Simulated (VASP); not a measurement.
# InSb (Pmm2) in VASP: notebook

The runs below take InSb through single point, with PBE.

Everything below comes from runs of VASP 6.6.1. Logs are shortened: lines on timing, memory, paths and dates and some standing lists are left out, and cuts for length are marked.

## (1) The cell of the first run

The typed cell holds 2 atoms: a = 3.091 Å, b = 6.234 Å, c = 3.091 Å, α = 90.00°, β = 90.00°, γ = 90.00°.

## (2) Single point, PBE

Contents of INCAR:

```
PREC = Accurate
ENCUT = 520
EDIFF = 1E-6
ISMEAR = 0
SIGMA = 0.1
LREAL = False
LASPH = True
NELM = 60
ALGO = Normal
ISIF = 2
LWAVE = False
LCHARG = True
GGA = PE
LELF = True
LVHAR = True
NBANDS = 16
```

Contents of KPOINTS:

```
regular mesh
0
Gamma
  14 8 14
```

Contents of POSCAR:

```
InSb
1.0
    3.0910243995      0.0000000000      0.0000000000
    0.0000000000      6.2338261872      0.0000000000
    0.0000000000      0.0000000000      3.0907488640
In Sb
1 1
Direct
    0.0000000000      0.0000000000      1.1245711321
    0.0000000000      0.5000000000      0.1254288679
```

Potentials or basis: VASP PAW PBE potentials, release 64 (In_d, Sb).

Started as:

```bash
cat potpaw_PBE.64/In_d/POTCAR potpaw_PBE.64/Sb/POTCAR > POTCAR
mpirun -np 1 vasp_std > vasp.out
```

OUTCAR:

```text
PREC = Accurate
   ENCUT = 520
   EDIFF = 1E-6
   ISMEAR = 0
   LREAL = False
   LASPH = True
   NELM = 60
   ISIF = 2
   GGA = PE

 ion  position               nearest neighbor table
   1  0.000  0.000  0.125-   2 3.12   2 3.12
   2  0.000  0.500  0.125-   1 3.12   1 3.12

  LATTYP: Found a simple orthorhombic cell.
 ALAT       =     3.0907488640
 B/A-ratio  =     1.0000891485
 C/A-ratio  =     2.0169306733

  Lattice vectors:

 A1 = (   0.0000000000,   0.0000000000,   3.0907488640)
 A2 = (   3.0910243995,   0.0000000000,   0.0000000000)
 A3 = (   0.0000000000,   6.2338261872,   0.0000000000)

Analysis of symmetry for initial positions (statically):
=====================================================================
 Subroutine PRICEL returns:
 Original cell was already a primitive cell.

 Routine SETGRP: Setting up the symmetry group for a
 simple orthorhombic supercell.

 Subroutine GETGRP returns: Found  4 space group operations
 (whereof  4 operations were pure point group operations)
 out of a pool of  8 trial point group operations.

The static configuration has the point symmetry C_2v.

Analysis of symmetry for dynamics (positions and initial velocities):
=====================================================================
 Subroutine PRICEL returns:
 Original cell was already a primitive cell.

 Routine SETGRP: Setting up the symmetry group for a
 simple orthorhombic supercell.

 Subroutine GETGRP returns: Found  4 space group operations
 (whereof  4 operations were pure point group operations)
 out of a pool of  8 trial point group operations.

The dynamic configuration has the point symmetry C_2v.

 Subroutine INISYM returns: Found  4 space group operations
 (whereof  4 operations are pure point group operations),
 and found     1 'primitive' translations

----------------------------------------------------------------------------------------

                                     Primitive cell

  volume of cell :      59.5554

  direct lattice vectors                    reciprocal lattice vectors
     3.091024400  0.000000000  0.000000000     0.323517343  0.000000000  0.000000000
     0.000000000  6.233826187  0.000000000     0.000000000  0.160415124  0.000000000
     0.000000000  0.000000000  3.090748864     0.000000000  0.000000000  0.323546184

  length of vectors
     3.091024400  6.233826187  3.090748864     0.323517343  0.160415124  0.323546184

  position of ions in fractional coordinates (direct lattice)
     0.000000000  0.000000000  0.124571132
     0.000000000  0.500000000  0.125428868

  ion indices of the primitive-cell ions
   primitive index   ion index
                 1           1
                 2           2

----------------------------------------------------------------------------------------

 KPOINTS: regular mesh

Automatic generation of k-mesh.
 Grid dimensions read from file:
 generate k-points for:   14    8   14

 Generating k-lattice:

  Cartesian coordinates                     Fractional coordinates (reciprocal lattice)
     0.023108382  0.000000000  0.000000000     0.071428571  0.000000000  0.000000000
     0.000000000  0.020051890  0.000000000     0.000000000  0.125000000  0.000000000
     0.000000000  0.000000000  0.023110442     0.000000000  0.000000000  0.071428571

  Length of vectors
     0.023108382  0.020051890  0.023110442

  Shift w.r.t. Gamma in fractional coordinates (k-lattice)
     0.000000000  0.000000000  0.000000000

 Subroutine IBZKPT returns following result:
 ===========================================

 Found    320 irreducible k-points:

 Following reciprocal coordinates:
            Coordinates               Weight
  0.000000  0.000000  0.000000      1.000000
  0.071429  0.000000  0.000000      2.000000
  0.142857  0.000000  0.000000      2.000000
  0.214286  0.000000  0.000000      2.000000
  0.285714  0.000000  0.000000      2.000000
  0.357143  0.000000  0.000000      2.000000
[... 16 lines left out ...]
  0.428571  0.250000  0.000000      4.000000
  0.500000  0.250000  0.000000      2.000000
 [... further k-points ...]
   k-points           NKPTS =    320   k-points in BZ     NKDIM =    320   number of bands    NBANDS=     16
   number of dos      NEDOS =    301   number of ions     NIONS =      2
   total plane-waves  NPLWV =  27648
   dimension x,y,z NGX =    24 NGY =   48 NGZ =   24
   dimension x,y,z NGXF=    48 NGYF=   96 NGZF=   48
   ions per type =               1   1
   NGX,Y,Z   is equivalent  to a cutoff of  12.91, 12.80, 12.91 a.u.
   NGXF,Y,Z  is equivalent  to a cutoff of  25.82, 25.60, 25.82 a.u.
 SYSTEM =  unknown system
   PREC   = accura    normal or accurate (medium, high low for compatibility)
   ISTART =      0    job   : 0-new  1-cont  2-samecut
   ICHARG =      2    charge: 1-file 2-atom 10-const
   ISPIN  =      1    spin polarized calculation?
   LNONCOLLINEAR =      F non collinear calculations
   LSORBIT =      F    spin-orbit coupling
   LASPH  =      T    aspherical Exc in radial PAW
   ENCUT  =  520.0 eV  38.22 Ry    6.18 a.u.   5.75 11.59  5.75*2*pi/ulx,y,z
   NELM   =     60;   NELMIN=  2; NELMDL= -5     # of ELM steps
   EDIFF  = 0.1E-05   stopping-criterion for ELM
   LREAL  =      F    real-space projection
   EDIFFG = 0.1E-04   stopping-criterion for IOM
   NSW    =      0    number of steps for IOM
   IBRION =     -1    ionic relax: 0-MD 1-quasi-New 2-CG
   NFREE  =      0    steps in history (QN), initial steepest desc. (CG)
   ISIF   =      2    stress and relaxation
   ISYM   =      2    0-nonsym 1-usesym 2-fastsym
   POTIM  = 0.5000    time-step for ionic-motion
   TEBEG  =    0.0;   TEEND  =   0.0 temperature during run
   PSTRESS=    0.0 pullay stress
   NELECT =      18.0000    total number of electrons
   NUPDOWN=      -1.0000    fix difference up-down
   EMIN   =  10.00;   EMAX   =-10.00  energy-range for DOS
   EFERMI =   0.00;   METHOD = LEGACY
   ISMEAR =     0;   SIGMA  =   0.10  broadening in eV -4-tet -1-fermi 0-gaus
   EFERMI_NEDOS =   21; number of points for ismear=-14 and -15
   IALGO  =     38    algorithm
   IMIX   =      4    mixing-type and parameters
     AMIX     =   0.40;   BMIX     =  1.00
     AMIX_MAG =   1.60;   BMIX_MAG =  1.00
  volume/ion in A,a.u.               =      29.78       200.95
  Fermi-wavevector in a.u.,A,eV,Ry     =   1.098648  2.076144 16.422616  1.207028
  Thomas-Fermi vector in A             =   2.235029
   LORBIT       =      0    0 simple, 1 ext, 2 COOP (PROOUT), +10 PAW based schemes
   GGA     = PE    functional components
   LHFCALC =     F    Hartree Fock is set to
   AEXX    =    0.0000 exact exchange contribution
   IVDW    =     0    specifies the selected vdW correction
   LEPSILON=     F    determine dielectric tensor
   LRPA    =     F    only Hartree local field effects (RPA)
 non-spin polarized calculation
 Gauss-broadening in eV      SIGMA  =   0.10
  energy-cutoff  :      520.00
  volume of cell :       59.56
 maximum number of plane-waves:      1636
 NGX is ok and might be reduce to    24
   NGX = 11   NGY = 23   NGZ = 11

 number of electron      17.9999987 magnetization

 Free energy of the ion-electron system (eV)
  ---------------------------------------------------
  ext. energy  EPLUGINS =         0.00000000
  ---------------------------------------------------
  free energy    TOTEN  =        -6.56824675 eV

  energy without entropy =       -6.56318339  energy(sigma->0) =       -6.56571507

 E-fermi :   6.5323     XC(G=0):  -9.6007

 val. band max:        6.5286552976   @ k =   0.2143   0.3750   0.3571
 cond. band min:       6.5480810443   @ k =   0.2143   0.1250   0.1429
 fundamental gap:      0.0194257466
 Fermi energy:         6.5322859468

 k-point     1 :       0.0000    0.0000    0.0000
  band No.  band energies     occupation
      1      -8.4093      2.00000
      2      -8.1941      2.00000
      3      -7.8524      2.00000
      4      -7.8523      2.00000
      5      -7.7712      2.00000
      6      -4.9368      2.00000
[... 8 lines left out ...]
     15      15.2799      0.00000
     16      15.9567      0.00000

 k-point     2 :       0.0714    0.0000    0.0000
  band No.  band energies     occupation
      1      -8.3921      2.00000
      2      -8.1839      2.00000
      3      -7.8641      2.00000
      4      -7.8514      2.00000
      5      -7.7799      2.00000
      6      -4.8604      2.00000
[... 8 lines left out ...]
     15      15.3799      0.00000
     16      16.4329      0.00000

 k-point     3 :       0.1429    0.0000    0.0000
  band No.  band energies     occupation
      1      -8.3505      2.00000
      2      -8.1491      2.00000
      3      -7.8964      2.00000
      4      -7.8487      2.00000
      5      -7.8043      2.00000
      6      -4.6326      2.00000
[... 8 lines left out ...]
     15      15.6405      0.00000
     16      15.6741      0.00000

 k-point     4 :       0.2143    0.0000    0.0000
  band No.  band energies     occupation
      1      -8.3073      2.00000
      2      -8.0823      2.00000
      3      -7.9426      2.00000
      4      -7.8448      2.00000
      5      -7.8393      2.00000
      6      -4.2591      2.00000
[... 8 lines left out ...]
     15      15.9924      0.00000
     16      16.1439      0.00000
[... 324 lines left out ...]
 k-point    22 :       0.3571    0.2500    0.0000
  band No.  band energies     occupation
      1      -8.2557      2.00000
      2      -8.0388      2.00000
      3      -7.9121      2.00000
      4      -7.8959      2.00000
      5      -7.8369      2.00000
      6      -3.1202      2.00000
[... 8 lines left out ...]
     15      16.9521      0.00000
     16      16.9726      0.00000

 k-point    23 :       0.4286    0.2500    0.0000
  band No.  band energies     occupation
      1      -8.2448      2.00000
      2      -8.0693      2.00000
      3      -7.9357      2.00000
      4      -7.8342      2.00000
      5      -7.8318      2.00000
      6      -2.5694      2.00000
[... 8 lines left out ...]
     15      17.0961      0.00000
     16      17.5752      0.00000

 k-point    24 :       0.5000    0.2500    0.0000
  band No.  band energies     occupation
      1      -8.2412      2.00000
      2      -8.0800      2.00000
      3      -7.9442      2.00000
      4      -7.8333      2.00000
      5      -7.8087      2.00000
      6      -2.3148      2.00000
[... 8 lines left out ...]
     15      17.5356      0.00000
     16      17.8463      0.00000

 [... further k-points ...]

------------------------ aborting loop because EDIFF is reached ----------------------------------------

  FORCE on cell =-STRESS in cart. coord.  units (eV):
  Direction    XX          YY          ZZ          XY          YZ          ZX
  --------------------------------------------------------------------------------------
  -------------------------------------------------------------------------------------
  Total       -0.0111984     -0.0129514     -0.0099597      0.0000000      0.0000000      0.0000000
  in kB       -0.3012629     -0.3484234     -0.2679390      0.0000000      0.0000000      0.0000000
  external PRESSURE =      -0.3058751 kB  Pullay stress =       0.0000000 kB

 VOLUME and BASIS-vectors are now :
 -----------------------------------------------------------------------------
  energy-cutoff  :      520.00
  volume of cell :       59.56
      direct lattice vectors                 reciprocal lattice vectors
     3.091024400  0.000000000  0.000000000     0.323517343  0.000000000  0.000000000
     0.000000000  6.233826187  0.000000000     0.000000000  0.160415124  0.000000000
     0.000000000  0.000000000  3.090748864     0.000000000  0.000000000  0.323546184

 POSITION                                       TOTAL-FORCE (eV/Angst)
 -----------------------------------------------------------------------------------
      0.00000      0.00000      0.38502         0.000000      0.000000      0.000055
      0.00000      3.11691      0.38767         0.000000      0.000000     -0.000055
 -----------------------------------------------------------------------------------
    total drift:                                0.000000      0.000000     -0.000090

  FREE ENERGIE OF THE ION-ELECTRON SYSTEM (eV)
  ---------------------------------------------------
  free  energy   TOTEN  =        -6.5682467507 eV

  energy  without entropy=       -6.5631833912  energy(sigma->0) =       -6.56571507
```

Wall time 2 min (1 thread of Intel Xeon 6975P-C, shared host); peak memory 0.43 GiB.

Results:

```
Free energy            : -6.5682 eV
Pressure               : 0.0 GPa
Band gap on the k mesh : zero (band 9 reaches 10.71 eV, above the bottom of band 10 at 4.93 eV)
```

Caveat: spin-orbit coupling is left out, which moves the levels of the heavy elements.

## (3) Single point, PBE

Contents of INCAR:

```
PREC = Accurate
ENCUT = 520
EDIFF = 1E-6
ISMEAR = 0
SIGMA = 0.15
LREAL = F
LASPH = T
NELM = 100
ALGO = Normal
ISIF = 2
LWAVE = F
LCHARG = T
GGA = PE
LELF = T
LVHAR = T
NBANDS = 16
```

Contents of KPOINTS:

```
Automatic mesh
0
Gamma
  20 10 20
```

Changes to POSCAR since step 2:

```diff
@@ -8,3 +8,3 @@
 Direct
-    0.0000000000      0.0000000000      1.1245711321
+    0.0000000000      0.0000000000      0.1245711321
     0.0000000000      0.5000000000      0.1254288679
```

Potentials or basis: VASP PAW PBE potentials, release 64 (In_d, Sb).

Started as:

```bash
cat potpaw_PBE.64/In_d/POTCAR potpaw_PBE.64/Sb/POTCAR > POTCAR
mpirun -np 1 vasp_std > vasp.out
```

It took 5.4 min on 1 thread of Intel Xeon 6975P-C, shared host; peak memory 0.77 GiB.

Results (log left out):

```yaml
Free_energy: -6.5839 eV
Pressure: 0.0 GPa
Band_gap_on_the_k_mesh: zero (band 9 reaches 10.68 eV, above the bottom of band 10 at 4.91 eV)
```

Stress tensor (GPa, compression positive):
```
-0.20  0.00  0.00
 0.00  0.32  0.00
 0.00  0.00 -0.19
```

Levels at points of the mesh, in eV from the Fermi level:
```
           k point  band 5  band 6  band 7  band 8  band 9  band 10  band 11  band 12  band 13  band 14
(0.00, 0.00, 0.00)  -14.27  -11.50   -6.79   -4.50    4.12     4.12     5.11     7.71     8.28     8.76
(0.50, 0.00, 0.00)  -14.32   -8.91   -4.95   -3.33   -2.22    -1.55     2.99     6.22     7.68    10.49
(0.00, 0.50, 0.00)  -14.27  -11.38   -8.01   -0.93    0.22     4.29     4.29     7.77     8.01     8.02
(0.50, 0.50, 0.00)  -14.31   -8.86   -4.79   -4.68   -2.34     1.60     3.02     5.75     6.37     6.53
(0.00, 0.00, 0.50)  -14.32   -8.91   -4.95   -3.33   -2.22    -1.55     2.99     6.22     7.68    10.49
(0.50, 0.00, 0.50)  -14.09   -6.14   -2.84   -2.84   -0.06     0.53     0.99     0.99     2.79     5.86
(0.00, 0.50, 0.50)  -14.31   -8.86   -4.78   -4.68   -2.34     1.60     3.02     5.75     6.37     6.53
(0.50, 0.50, 0.50)  -14.09   -6.14   -2.64   -2.64   -1.60     0.32     0.32     3.10     4.53     4.63
```

Caveat: spin-orbit coupling is left out, which moves the levels of the heavy elements.
